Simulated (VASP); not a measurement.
# BN (F-43m) in VASP: further runs, part 2 of 2

VASP 6.6.1. The steps go on from the part before.

### Step 3. Dielectric tensor, PBE

The input, INCAR:

```
SYSTEM = BN
ALGO = Normal
EDIFF = 1E-8
ENCUT = 520
GGA = PE
ISIF = 2
ISMEAR = 0
LASPH = .True.
LCHARG = .False.
LEPSILON = .True.
LREAL = .False.
LWAVE = .False.
NELM = 60
PREC = Accurate
SIGMA = 0.01
```

The input, KPOINTS:

```
k-points
0
Gamma
  13 13 13
  0 0 0
```

The input, POSCAR:

```
BN
1.0
    0.0000000000      1.8130010000      1.8130010000
    1.8130010000      0.0000000000      1.8130010000
    1.8130010000      1.8130010000      0.0000000000
N B
1 1
Direct
    0.2500000000      0.2500000000      0.2500000000
    0.0000000000      0.0000000000      0.0000000000
```

Potentials or basis: VASP PAW PBE potentials, release 64 (N, B).

Started as:

```
> cat potpaw_PBE.64/N/POTCAR potpaw_PBE.64/B/POTCAR > POTCAR
> mpirun -np 1 vasp_std > vasp.out
```

OUTCAR:

```text
SYSTEM = BN
   EDIFF = 1E-8
   ENCUT = 520
   GGA = PE
   ISIF = 2
   ISMEAR = 0
   LASPH = .True.
   LEPSILON = .True.
   LREAL = .False.
   NELM = 60
   PREC = Accurate

 ion  position               nearest neighbor table
   1  0.250  0.250  0.250-   2 1.57   2 1.57   2 1.57   2 1.57
   2  0.000  0.000  0.000-   1 1.57   1 1.57   1 1.57   1 1.57

  LATTYP: Found a face centered cubic cell.
 ALAT       =     3.6260020000

  Lattice vectors:

 A1 = (   0.0000000000,   1.8130010000,   1.8130010000)
 A2 = (   1.8130010000,   0.0000000000,   1.8130010000)
 A3 = (   1.8130010000,   1.8130010000,   0.0000000000)

Analysis of symmetry for initial positions (statically):
=====================================================================
 Subroutine PRICEL returns:
 Original cell was already a primitive cell.

 Routine SETGRP: Setting up the symmetry group for a
 face centered cubic supercell.

 Subroutine GETGRP returns: Found 24 space group operations
 (whereof 24 operations were pure point group operations)
 out of a pool of 48 trial point group operations.

The static configuration has the point symmetry T_d .

Analysis of symmetry for dynamics (positions and initial velocities):
=====================================================================
 Subroutine PRICEL returns:
 Original cell was already a primitive cell.

 Routine SETGRP: Setting up the symmetry group for a
 face centered cubic supercell.

 Subroutine GETGRP returns: Found 24 space group operations
 (whereof 24 operations were pure point group operations)
 out of a pool of 48 trial point group operations.

The dynamic configuration has the point symmetry T_d .

 Subroutine INISYM returns: Found 24 space group operations
 (whereof 24 operations are pure point group operations),
 and found     1 'primitive' translations

----------------------------------------------------------------------------------------

                                     Primitive cell

  volume of cell :      11.9186

  direct lattice vectors                    reciprocal lattice vectors
     0.000000000  1.813001000  1.813001000    -0.275785838  0.275785838  0.275785838
     1.813001000  0.000000000  1.813001000     0.275785838 -0.275785838  0.275785838
     1.813001000  1.813001000  0.000000000     0.275785838  0.275785838 -0.275785838

  length of vectors
     2.563970603  2.563970603  2.563970603     0.477675083  0.477675083  0.477675083

  position of ions in fractional coordinates (direct lattice)
     0.250000000  0.250000000  0.250000000
     0.000000000  0.000000000  0.000000000

  ion indices of the primitive-cell ions
   primitive index   ion index
                 1           1
                 2           2

----------------------------------------------------------------------------------------

[... 373 lines left out ...]
      1      -8.8968      2.00000
      2      -1.9087      2.00000
      3       4.0504      2.00000
      4       4.4882      2.00000
      5      16.1426      0.00000
      6      19.3091      0.00000
      7      19.7406      0.00000
      8      21.8686      0.00000

 [... further k-points ...]

  FORCE on cell =-STRESS in cart. coord.  units (eV):
  Direction    XX          YY          ZZ          XY          YZ          ZX
  --------------------------------------------------------------------------------------
  -------------------------------------------------------------------------------------
  Total       -0.0126330     -0.0126330     -0.0126330     -0.0000000      0.0000000     -0.0000000
  in kB       -1.6982167     -1.6982167     -1.6982167     -0.0000000      0.0000000     -0.0000000
  external PRESSURE =      -1.6982167 kB  Pullay stress =       0.0000000 kB

 VOLUME and BASIS-vectors are now :
 -----------------------------------------------------------------------------
  energy-cutoff  :      520.00
  volume of cell :       11.92
      direct lattice vectors                 reciprocal lattice vectors
     0.000000000  1.813001000  1.813001000    -0.275785838  0.275785838  0.275785838
     1.813001000  0.000000000  1.813001000     0.275785838 -0.275785838  0.275785838
     1.813001000  1.813001000  0.000000000     0.275785838  0.275785838 -0.275785838

 POSITION                                       TOTAL-FORCE (eV/Angst)
 -----------------------------------------------------------------------------------
      0.90650      0.90650      0.90650        -0.000000      0.000000     -0.000000
      0.00000      0.00000      0.00000         0.000000     -0.000000      0.000000
 -----------------------------------------------------------------------------------
    total drift:                                0.000000      0.000000      0.000000

  FREE ENERGIE OF THE ION-ELECTRON SYSTEM (eV)
  ---------------------------------------------------
  free  energy   TOTEN  =       -17.4510011988 eV

  energy  without entropy=      -17.4510011988  energy(sigma->0) =      -17.45100120

 HEAD OF MICROSCOPIC STATIC DIELECTRIC TENSOR (INDEPENDENT PARTICLE, excluding Hartree and local field effects)
 ------------------------------------------------------
           4.708552     0.000000     0.000000
           0.000000     4.708552     0.000000
           0.000000    -0.000000     4.708552
 ------------------------------------------------------

 Free energy of the ion-electron system (eV)
  ---------------------------------------------------
  ---------------------------------------------------
  free energy    TOTEN  =        -0.12885073 eV

  energy without entropy =       -0.12885073

------------------------ aborting loop because EDIFF is reached ----------------------------------------

--------------------------------------- Ionic step        2  -------------------------------------------

------------------------ aborting loop because EDIFF is reached ----------------------------------------

--------------------------------------- Ionic step        3  -------------------------------------------

 Free energy of the ion-electron system (eV)
  ---------------------------------------------------
  ---------------------------------------------------
  free energy    TOTEN  =        -0.12885059 eV

  energy without entropy =       -0.12885059

------------------------ aborting loop because EDIFF is reached ----------------------------------------

 PIEZOELECTRIC TENSOR FIELD DIRECTION 3  (e Angst)
 -----------------------------------------------------------------------------
    -0.00032 -0.77210  0.00000           ( -0.00000 -0.00437  0.00000)
    -0.77210 -0.00032  0.00000           ( -0.00437 -0.00000  0.00000)
     0.00000  0.00000  0.00025           (  0.00000  0.00000 -0.00000)

 PIEZOELECTRIC TENSOR FIELD DIRECTION 3  (C/m^2)
 -----------------------------------------------------------------------------
    -0.00043 -1.03792  0.00000
    -1.03792 -0.00043  0.00000
     0.00000  0.00000  0.00033

 MACROSCOPIC STATIC DIELECTRIC TENSOR (including local field effects in DFT)
 ------------------------------------------------------
           4.615010     0.000000    -0.000000
           0.000000     4.615010     0.000000
           0.000000     0.000000     4.615010
 ------------------------------------------------------

 PIEZOELECTRIC TENSOR (including local field effects)  for field in x, y, z        (e  Angst)
          XX          YY          ZZ          XY          YZ          ZX
  --------------------------------------------------------------------------------
  x     0.00000     0.00000    -0.00000     0.00000    -0.77243     0.00000
  y    -0.00000     0.00000     0.00000     0.00000     0.00000    -0.77243
  z     0.00000    -0.00000     0.00000    -0.77243     0.00000     0.00000

 PIEZOELECTRIC TENSOR (including local field effects)  for field in x, y, z        (C/m^2)
          XX          YY          ZZ          XY          YZ          ZX
  --------------------------------------------------------------------------------
  x     0.00000     0.00000    -0.00000     0.00000    -1.03835     0.00000
  y    -0.00000     0.00000     0.00000     0.00000     0.00000    -1.03835
  z     0.00000    -0.00000     0.00000    -1.03835     0.00000     0.00000

 BORN EFFECTIVE CHARGES (including local field effects) (in |e|, cummulative output)
 ---------------------------------------------------------------------------------
 ion    1
    1    -1.91157     0.00000     0.00000
    2    -0.00000    -1.91157    -0.00000
    3    -0.00000    -0.00000    -1.91157
 ion    2
    1     1.91157    -0.00000    -0.00000
    2     0.00000     1.91157     0.00000
    3     0.00000     0.00000     1.91157
```

It took 4.3 min on 1 thread of AMD EPYC 7R13, shared host; peak memory 0.17 GiB.

What came out:

```yaml
Band_gap_on_the_k_mesh: 4.52 eV, indirect (least direct gap 8.78 eV)
Electronic_dielectric_tensor_diagonal: 4.62
Born_charges_mean_of_the_diagonal: N -1.91; B +1.91 e
```

Levels at points of the mesh, in eV from the valence-band top:
| k point | band 2 | band 3 | band 4 | band 5 | band 6 | band 7 |
| --- | --- | --- | --- | --- | --- | --- |
| (0.00, 0.00, 0.00) | 0.00 | 0.00 | 0.00 | 8.78 | 8.78 | 8.78 |

Electronic dielectric tensor:
```
4.62 0.00 0.00
0.00 4.62 0.00
0.00 0.00 4.62
```

Born effective charge tensors (e):
atom 1, N
```
-1.91  0.00  0.00
 0.00 -1.91  0.00
 0.00  0.00 -1.91
```
atom 2, B
```
1.91 0.00 0.00
0.00 1.91 0.00
0.00 0.00 1.91
```

A k mesh can miss the band edges. A hybrid or GW would open this gap; PBE tends to underestimate it.

### Step 4. Elastic constants, LDA

The input, INCAR:

```
SYSTEM = BN
PREC = Accurate
ENCUT = 600
EDIFF = 1E-8
ISMEAR = -1
SIGMA = 0.05
LREAL = .FALSE.
LASPH = .TRUE.
NELM = 60
ALGO = Normal
ISIF = 3
LWAVE = .FALSE.
LCHARG = .FALSE.
GGA = CA
IBRION = 6
NFREE = 2
POTIM = 0.015
NSW = 1
```

The input, KPOINTS:

```
regular mesh
0
G
  10 10 10
  0 0 0
```

POSCAR is that of step 3.

Potentials or basis: VASP PAW LDA potentials, release 64 (N, B).

Started as:

```
> cat potpaw_LDA.64/N/POTCAR potpaw_LDA.64/B/POTCAR > POTCAR
> mpirun -np 1 vasp_std > vasp.out
```

It took 98 s on 1 thread of Intel Xeon 6975P-C, shared host; peak memory 0.18 GiB.

It converged, with:

- Elastic constants C11, C12, C44: 757, 148, 435 GPa
- Voigt bulk modulus: 351 GPa
- Highest phonon frequency at Γ, LO-TO splitting left out: 1022 cm⁻¹

Phonon frequencies in cm⁻¹ (negative: imaginary):
```tsv
q point	frequencies
(0.000, 0.000, 0.000)	0 0 0 1022 1022 1022
```

Elastic tensor in Voigt notation (GPa, in the Cartesian axes of the cell as first typed):
```
757 148 148   0   0   0
148 757 148   0   0   0
148 148 757   0   0   0
  0   0   0 435   0   0
  0   0   0   0 435   0
  0   0   0   0   0 435
```

Clamped-ion elastic tensor (GPa):
```
757 148 148   0   0   0
148 757 148   0   0   0
148 148 757   0   0   0
  0   0   0 436   0   0
  0   0   0   0 436   0
  0   0   0   0   0 436
```

Note on the elastic constants: the cell is under a tension of 13.6 GPa (a pressure of −13.6 GPa), the mean of the first three numbers on OUTCAR's first "in kB" line. That line isn't among those quoted here. With IBRION = 6, VASP's tables follow a convention in which the nine constants of the upper-left block (C11, C12, …, C33) lack the cell's pressure, while stability, moduli and sound speeds follow from the slopes of stress against strain, which include it. So 13.6 GPa was taken from those nine, and the others, such as C44, are unchanged. That makes C11 757 GPa in place of 771, and the Voigt bulk modulus 351 GPa in place of 365.

Caveat: the cell is under stress, which shifts elastic constants.

### Step 5. Elastic constants, PBE

INCAR: that of step 4 with these lines changed.

```diff
@@ -8,3 +8,3 @@
 LASPH = .TRUE.
-NELM = 60
+NELM = 100
 ALGO = Normal
@@ -13,3 +13,4 @@
 LCHARG = .FALSE.
-GGA = CA
+GGA = PE
+NBANDS = 11
 IBRION = 6
```

The input, KPOINTS:

```
Automatic mesh
0
G
  10 10 10
  0 0 0
```

POSCAR is that of step 4.

Potentials or basis: VASP PAW PBE potentials, release 64 (N, B).

Started as:

```
> cat potpaw_PBE.64/N/POTCAR potpaw_PBE.64/B/POTCAR > POTCAR
> mpirun -np 1 vasp_std > vasp.out
```

Run time: 2.3 min. Hardware: 1 thread of Intel Xeon 6975P-C, shared host; peak memory 0.19 GiB.

It converged, with:

```yaml
Elastic_constants_C11_C12_C44: 778, 169, 442 GPa
Voigt_bulk_modulus: 372 GPa
Highest_phonon_frequency_at_Γ_LO-TO_splitting_left_out: 1028 cm⁻¹
```

Phonon frequencies in cm⁻¹ (negative: imaginary):
| q point | frequencies |
| --- | --- |
| (0.000, 0.000, 0.000) | 0 0 0 1028 1028 1028 |

Elastic tensor in Voigt notation (GPa, in the Cartesian axes of the cell as first typed):
```
778 169 169   0   0   0
169 778 169   0   0   0
169 169 778   0   0   0
  0   0   0 442   0   0
  0   0   0   0 442   0
  0   0   0   0   0 442
```

Clamped-ion elastic tensor (GPa):
```
778 169 169   0   0   0
169 778 169   0   0   0
169 169 778   0   0   0
  0   0   0 444   0   0
  0   0   0   0 444   0
  0   0   0   0   0 444
```

### Step 6. Dielectric tensor, PBEsol

The input, INCAR:

```
PREC = Accurate
ENCUT = 520
EDIFF = 1E-8
ISMEAR = 0
SIGMA = 0.01
LREAL = False
LASPH = True
NELM = 80
ALGO = Normal
ISIF = 2
LWAVE = False
LCHARG = False
GGA = PS
LEPSILON = True
```

The input, KPOINTS:

```
Automatic mesh
0
Gamma
  13 13 13
```

POSCAR is that of step 5.

Potentials or basis: VASP PAW PBE potentials, release 64 (N, B).

Started as:

```
> cat potpaw_PBE.64/N/POTCAR potpaw_PBE.64/B/POTCAR > POTCAR
> mpirun -np 1 vasp_std > vasp.out
```

OUTCAR:

```text
PREC = Accurate
   ENCUT = 520
   EDIFF = 1E-8
   ISMEAR = 0
   LREAL = False
   LASPH = True
   NELM = 80
   ISIF = 2
   GGA = PS
   LEPSILON = True

 ion  position               nearest neighbor table
   1  0.250  0.250  0.250-   2 1.57   2 1.57   2 1.57   2 1.57
   2  0.000  0.000  0.000-   1 1.57   1 1.57   1 1.57   1 1.57

  LATTYP: Found a face centered cubic cell.
 ALAT       =     3.6260020000

  Lattice vectors:

 A1 = (   0.0000000000,   1.8130010000,   1.8130010000)
 A2 = (   1.8130010000,   0.0000000000,   1.8130010000)
 A3 = (   1.8130010000,   1.8130010000,   0.0000000000)

Analysis of symmetry for initial positions (statically):
=====================================================================
 Subroutine PRICEL returns:
 Original cell was already a primitive cell.

 Routine SETGRP: Setting up the symmetry group for a
 face centered cubic supercell.

 Subroutine GETGRP returns: Found 24 space group operations
 (whereof 24 operations were pure point group operations)
 out of a pool of 48 trial point group operations.

The static configuration has the point symmetry T_d .

Analysis of symmetry for dynamics (positions and initial velocities):
[... 480 lines left out ...]
  ---------------------------------------------------
  free energy    TOTEN  =        -0.12877530 eV

  energy without entropy =       -0.12877530

------------------------ aborting loop because EDIFF is reached ----------------------------------------

 PIEZOELECTRIC TENSOR FIELD DIRECTION 3  (e Angst)
 -----------------------------------------------------------------------------
    -0.00033 -0.76563  0.00000           ( -0.00000 -0.00402  0.00000)
    -0.76563 -0.00033  0.00000           ( -0.00402 -0.00000  0.00000)
     0.00000  0.00000  0.00026           (  0.00000  0.00000 -0.00000)

 PIEZOELECTRIC TENSOR FIELD DIRECTION 3  (C/m^2)
 -----------------------------------------------------------------------------
    -0.00044 -1.02921  0.00000
    -1.02921 -0.00044  0.00000
     0.00000  0.00000  0.00035

 MACROSCOPIC STATIC DIELECTRIC TENSOR (including local field effects in DFT)
 ------------------------------------------------------
           4.647348     0.000000    -0.000000
          -0.000000     4.647348    -0.000000
           0.000000     0.000000     4.647348
 ------------------------------------------------------

 PIEZOELECTRIC TENSOR (including local field effects)  for field in x, y, z        (e  Angst)
          XX          YY          ZZ          XY          YZ          ZX
  --------------------------------------------------------------------------------
  x    -0.00000    -0.00000    -0.00000     0.00000    -0.76600     0.00000
  y     0.00000     0.00000     0.00000     0.00000     0.00000    -0.76600
  z    -0.00000    -0.00000     0.00000    -0.76600     0.00000     0.00000

 PIEZOELECTRIC TENSOR (including local field effects)  for field in x, y, z        (C/m^2)
          XX          YY          ZZ          XY          YZ          ZX
  --------------------------------------------------------------------------------
  x    -0.00000    -0.00000    -0.00000     0.00000    -1.02970     0.00000
  y     0.00000     0.00000     0.00000     0.00000     0.00000    -1.02970
  z    -0.00000    -0.00000     0.00000    -1.02970     0.00000     0.00000

 BORN EFFECTIVE CHARGES (including local field effects) (in |e|, cummulative output)
 ---------------------------------------------------------------------------------
 ion    1
    1    -1.90702     0.00000    -0.00000
    2     0.00000    -1.90702    -0.00000
    3     0.00000    -0.00000    -1.90702
 ion    2
    1     1.90702    -0.00000     0.00000
    2     0.00000     1.90702     0.00000
    3    -0.00000     0.00000     1.90702
```

stdout:

```text
POSCAR found type information on POSCAR N B
 POSCAR found :  2 types and       2 ions
 scaLAPACK will be used
 -----------------------------------------------------------------------------
|                                                                             |
|                                                                             |
|     You enforced a specific xc type in the INCAR file but a different       |
[... 28 lines left out ...]
  Direction:   1
 dielectric tensor                  component  1 :     4.647     0.653     0.413
 Linear response to external field, progress :
  Direction:   2
 dielectric tensor                  component  2 :     0.450     4.647     0.436
 Linear response to external field, progress :
  Direction:   3
 dielectric tensor                  component  3 :     0.381     0.686     4.647
 Born effective charges drift removed
```

Run time: 3.4 min. Hardware: 1 thread of Intel Xeon 8259CL, shared host; peak memory 0.2 GiB.

What came out:

```
Band gap on the k mesh                  : 4.34 eV, indirect (least direct gap 8.72 eV)
Electronic dielectric tensor (diagonal) : 4.65
Born charges (mean of the diagonal)     : N -1.91; B +1.91 e
```

Electronic dielectric tensor:
```
4.65 0.00 0.00
0.00 4.65 0.00
0.00 0.00 4.65
```

Born effective charge tensors (e):
atom 1, N
```
-1.91  0.00  0.00
 0.00 -1.91  0.00
 0.00  0.00 -1.91
```
atom 2, B
```
1.91 0.00 0.00
0.00 1.91 0.00
0.00 0.00 1.91
```

Caveat: the PAW data sets were made with another functional, which shifts forces and pressure a little.

### Step 7. The runs side by side

```csv
task,level,potentials or basis,k mesh,cutoff (eV),smearing,ions in elastic constants,gap on the mesh (eV)
vibrations by perturbation theory,PBEsol,"VASP PAW PBE potentials, release 64 (N, B)",10 × 10 × 10,600,fermi-dirac 0.05 eV,-,-
dielectric tensor,PBE,"VASP PAW PBE potentials, release 64 (N, B)",13 × 13 × 13,520,gaussian 0.01 eV,-,4.52
elastic constants,LDA,"VASP PAW LDA potentials, release 64 (N, B)",10 × 10 × 10,600,fermi-dirac 0.05 eV,relaxed,-
elastic constants,PBE,"VASP PAW PBE potentials, release 64 (N, B)",10 × 10 × 10,600,fermi-dirac 0.05 eV,relaxed,-
dielectric tensor,PBEsol,"VASP PAW PBE potentials, release 64 (N, B)",13 × 13 × 13,520,gaussian 0.01 eV,-,4.34
```

Alike in all rows: no spin polarisation; cell as given.

Caveats: the PAW data sets were made with another functional, which shifts forces and pressure a little (some runs); the cell wasn't relaxed at this level first, which shifts response properties (some runs); the cell is under stress, which shifts elastic constants (some runs).

Total energies depend on the potentials used, so only differences within one code and one set of settings carry meaning.
